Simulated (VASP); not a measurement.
# Eu (Im-3m) in VASP: single point with LDA

Aim: the single point of Eu with LDA.

Program: VASP 6.6.1. These are calculated values, not measurements. Logs are shortened: lines on timing, memory, paths and dates and some standing lists are left out, and cuts for length are marked.

### 1 The cell of the first run

The structure is cubic, space group Im-3m (No. 229). The conventional cell has a = 3.353 Å, b = 3.353 Å, c = 3.353 Å, α = 90.00°, β = 90.00°, γ = 90.00°. Eu (site symmetry m-3m) has 14 Eu at 2.90 to 3.35 Å within 3.8 Å.

### 2 Single point, LDA

File INCAR:

```
PREC = Accurate ; ENCUT = 690
EDIFF = 1E-6 ; ISMEAR = -1
SIGMA = 0.13605693000000002 ; LREAL = False
LASPH = True ; NELM = 300
ALGO = All ; ISIF = 2
LWAVE = False ; LCHARG = False
GGA = CA ; NBANDS = 14
GGA_COMPAT = False ; LMAXMIX = 6
ISEARCH = 1 ; KPAR = 4
```

File KPOINTS:

```
Automatic mesh
0
Gamma
  14 14 14
```

File POSCAR:

```
Eu
1.0
   -1.6767302237      1.6767302237      1.6767302237
    1.6767302237     -1.6767302237      1.6767302237
    1.6767302237      1.6767302237     -1.6767302237
Eu
1
Direct
    0.0000000000      0.0000000000      0.0000000000
```

Potentials or basis: VASP PAW PBE potentials, release 64 (Eu).

Started as:

```
> cat potpaw_PBE.64/Eu/POTCAR > POTCAR
> mpirun -np 4 vasp_std > vasp.out
```

OUTCAR:

```text
PREC = Accurate
   ENCUT = 690
   EDIFF = 1E-6
   ISMEAR = -1
   LREAL = False
   LASPH = True
   NELM = 300
   ISIF = 2
   GGA = CA

 ion  position               nearest neighbor table
   1  0.000  0.000  0.000-

  LATTYP: Found a body centered cubic cell.
 ALAT       =     3.3534604474

  Lattice vectors:

 A1 = (  -1.6767302237,   1.6767302237,   1.6767302237)
 A2 = (   1.6767302237,  -1.6767302237,   1.6767302237)
 A3 = (   1.6767302237,   1.6767302237,  -1.6767302237)

Analysis of symmetry for initial positions (statically):
=====================================================================
 Subroutine PRICEL returns:
 Original cell was already a primitive cell.

 Routine SETGRP: Setting up the symmetry group for a
 body centered cubic supercell.

 Subroutine GETGRP returns: Found 48 space group operations
 (whereof 48 operations were pure point group operations)
 out of a pool of 48 trial point group operations.

The static configuration has the point symmetry O_h .

Analysis of symmetry for dynamics (positions and initial velocities):
=====================================================================
 Subroutine PRICEL returns:
 Original cell was already a primitive cell.

 Routine SETGRP: Setting up the symmetry group for a
 body centered cubic supercell.

 Subroutine GETGRP returns: Found 48 space group operations
 (whereof 48 operations were pure point group operations)
 out of a pool of 48 trial point group operations.

The dynamic configuration has the point symmetry O_h .

 Subroutine INISYM returns: Found 48 space group operations
 (whereof 48 operations are pure point group operations),
 and found     1 'primitive' translations

----------------------------------------------------------------------------------------

                                     Primitive cell

  volume of cell :      18.8560

  direct lattice vectors                    reciprocal lattice vectors
    -1.676730224  1.676730224  1.676730224     0.000000000  0.298199432  0.298199432
     1.676730224 -1.676730224  1.676730224     0.298199432  0.000000000  0.298199432
     1.676730224  1.676730224 -1.676730224     0.298199432  0.298199432  0.000000000

  length of vectors
     2.904181938  2.904181938  2.904181938     0.421717681  0.421717681  0.421717681

  position of ions in fractional coordinates (direct lattice)
[... 83 lines left out ...]
   ISIF   =      2    stress and relaxation
   ISYM   =      2    0-nonsym 1-usesym 2-fastsym
   POTIM  = 0.5000    time-step for ionic-motion
   TEBEG  =    0.0;   TEEND  =   0.0 temperature during run
   PSTRESS=    0.0 pullay stress
   NELECT =      17.0000    total number of electrons
   NUPDOWN=      -1.0000    fix difference up-down
   EMIN   =  10.00;   EMAX   =-10.00  energy-range for DOS
   EFERMI =   0.00;   METHOD = LEGACY
   ISMEAR =    -1;   SIGMA  =   0.14  broadening in eV -4-tet -1-fermi 0-gaus
   EFERMI_NEDOS =   21; number of points for ismear=-14 and -15
   IALGO  =     58    algorithm
   IMIX   =      4    mixing-type and parameters
     AMIX     =   0.40;   BMIX     =  1.00
     AMIX_MAG =   1.60;   BMIX_MAG =  1.00
  volume/ion in A,a.u.               =      18.86       127.25
  Fermi-wavevector in a.u.,A,eV,Ry     =   1.581520  2.988639 34.030955  2.501205
  Thomas-Fermi vector in A             =   2.681583
   LORBIT       =      0    0 simple, 1 ext, 2 COOP (PROOUT), +10 PAW based schemes
   GGA     = CA    functional components
   LHFCALC =     F    Hartree Fock is set to
   AEXX    =    0.0000 exact exchange contribution
   IVDW    =     0    specifies the selected vdW correction
   LEPSILON=     F    determine dielectric tensor
   LRPA    =     F    only Hartree local field effects (RPA)
 non-spin polarized calculation
  energy-cutoff  :      690.00
  volume of cell :       18.86
 maximum number of plane-waves:       798
 NGX is ok and might be reduce to    28

 number of electron      16.9999999 magnetization

 Free energy of the ion-electron system (eV)
  ---------------------------------------------------
  ext. energy  EPLUGINS =         0.00000000
  ---------------------------------------------------
  free energy    TOTEN  =        -5.97993823 eV

  energy without entropy =       -5.27568440  energy(sigma->0) =       -5.62781132

 E-fermi :   5.7108     XC(G=0): -13.1818

 val. band max:        5.7138756713   @ k =   0.2857   0.0714   0.0714
 cond. band min:       5.7142992783   @ k =   0.2143   0.2143   0.0000
 fundamental gap:      0.0004236070
 Fermi energy:         5.7108453664

 k-point     1 :       0.0000    0.0000    0.0000
  band No.  band energies     occupation
      1     -35.2030      2.00000
      2     -11.8119      2.00000
      3     -11.8119      2.00000
      4     -11.8119      2.00000
      5       2.4501      2.00000
      6       5.1670      1.96479
      7       5.1670      1.96479
      8       5.1670      1.96479
      9       6.0278      0.18202
     10       6.0278      0.18201
     11       6.0278      0.18201
     12       6.3213      0.02288
     13       9.4335      0.00000
     14       8.8448      0.00000
[... 377 lines left out ...]
      1     -34.2719      2.00000
      2     -15.0881      2.00000
      3     -14.4878      2.00000
      4     -12.3853      2.00000
      5       4.6075      1.99940
      6       5.3136      1.89982
      7       5.3964      1.82355
      8       5.6076      1.37295
      9       5.8900      0.43201
     10       5.9026      0.40137
     11       6.0055      0.21091
     12       6.3673      0.01629
     13       7.5179      0.00000
     14       9.6362      0.00000

 [... further k-points ...]

------------------------ aborting loop because EDIFF is reached ----------------------------------------

  FORCE on cell =-STRESS in cart. coord.  units (eV):
  Direction    XX          YY          ZZ          XY          YZ          ZX
  --------------------------------------------------------------------------------------
  -------------------------------------------------------------------------------------
  Total        0.0284069      0.0284069      0.0284069      0.0000000      0.0000000     -0.0000000
  in kB        2.4137069      2.4137069      2.4137069      0.0000000      0.0000000     -0.0000000
  external PRESSURE =       2.4137069 kB  Pullay stress =       0.0000000 kB

 VOLUME and BASIS-vectors are now :
 -----------------------------------------------------------------------------
  energy-cutoff  :      690.00
  volume of cell :       18.86
      direct lattice vectors                 reciprocal lattice vectors
    -1.676730224  1.676730224  1.676730224     0.000000000  0.298199432  0.298199432
     1.676730224 -1.676730224  1.676730224     0.298199432  0.000000000  0.298199432
     1.676730224  1.676730224 -1.676730224     0.298199432  0.298199432  0.000000000

 POSITION                                       TOTAL-FORCE (eV/Angst)
 -----------------------------------------------------------------------------------
      0.00000      0.00000      0.00000         0.000000      0.000000      0.000000
 -----------------------------------------------------------------------------------
    total drift:                               -0.000000     -0.000000     -0.000000

  FREE ENERGIE OF THE ION-ELECTRON SYSTEM (eV)
  ---------------------------------------------------
  free  energy   TOTEN  =        -5.9799382317 eV

  energy  without entropy=       -5.2756615300  energy(sigma->0) =       -5.62779988
```

Run time: 2.3 min. Hardware: 4 MPI ranks of Intel Xeon Platinum 8259CL at 2.50GHz (Skylake/Cascade Lake), shared host; peak memory 0.21 GiB.

What came out:

```
Free energy            : -5.9799 eV
Pressure               : 0.2 GPa
Band gap on the k mesh : zero (an odd number of electrons rules out a gap without spin polarisation)
```

Caveat: the PAW data sets were made with another functional, which shifts forces and pressure a little; spin-orbit coupling is left out, which moves the levels of the heavy elements; semilocal functionals describe open f shells poorly, which spoils levels, moments and volumes. Spin polarisation is off, so any magnetic state and its effect on volume and gap are missing.
